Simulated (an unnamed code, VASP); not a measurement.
# SnO: VASP beside the unnamed code

```
CELL_PARAMETERS angstrom
3.93973 0.00000 0.00000
0.00000 3.37629 0.00000
0.00000 0.00000 22.82681
ATOMIC_POSITIONS crystal
Sn 0.12895 0.25000 0.31382
Sn 0.62895 0.75000 0.19714
Sn 0.46228 0.08333 0.59916
Sn 0.96228 0.58333 0.48248
O 0.43105 0.75000 0.28463
O 0.93105 0.25000 0.22632
O 0.16018 0.58333 0.56997
O 0.66018 0.08333 0.51166
```

Alike in both runs: task single point; functional PBE; dispersion D3(BJ); k mesh 7 × 8 × 1; occupations gaussian, width 0.05 eV; no spin polarisation.

|  | VASP | unnamed code |
| --- | --- | --- |
| version | VASP 6.6.1 | unnamed code |
| potentials or method | VASP PAW PBE potentials, release 64 (Sn_d, O), cutoff 520 eV | scalar-relativistic, plane waves, PAW |
| valence electrons in the cell | 80 | 80 |

The unnamed code gave:

| Quantity | Value |
| --- | --- |
| gap on the k mesh at the Fermi level (eV) | 2.03 |
| least direct gap on the mesh (eV) | 2.43 |
| rms of the force components (eV/Å) | 0.023 |

Q: Which values does VASP return?

A: gap on the k mesh at the Fermi level (eV): 2.01; least direct gap on the mesh (eV): 2.42; rms of the force components (eV/Å): 0.042.

Time and hardware:

|  | VASP | unnamed code |
| --- | --- | --- |
| wall time | not given | 23 s |
| run on | 1 core | 2 threads |
| processor | AMD EPYC 9R45 (Zen 5) | Arm Neoverse V2 |
| launch command | `mpirun -np 1 vasp_std > vasp.out` | `dft run input.yaml --threads 2 --pin off --max-ram 6144MiB --backend cpu --events-out ev --progress --plain --runs-dir out` |

Each time is that of a single run on a shared host, so it is rough. A time includes anything else that the run computed. The unnamed code was a development build.
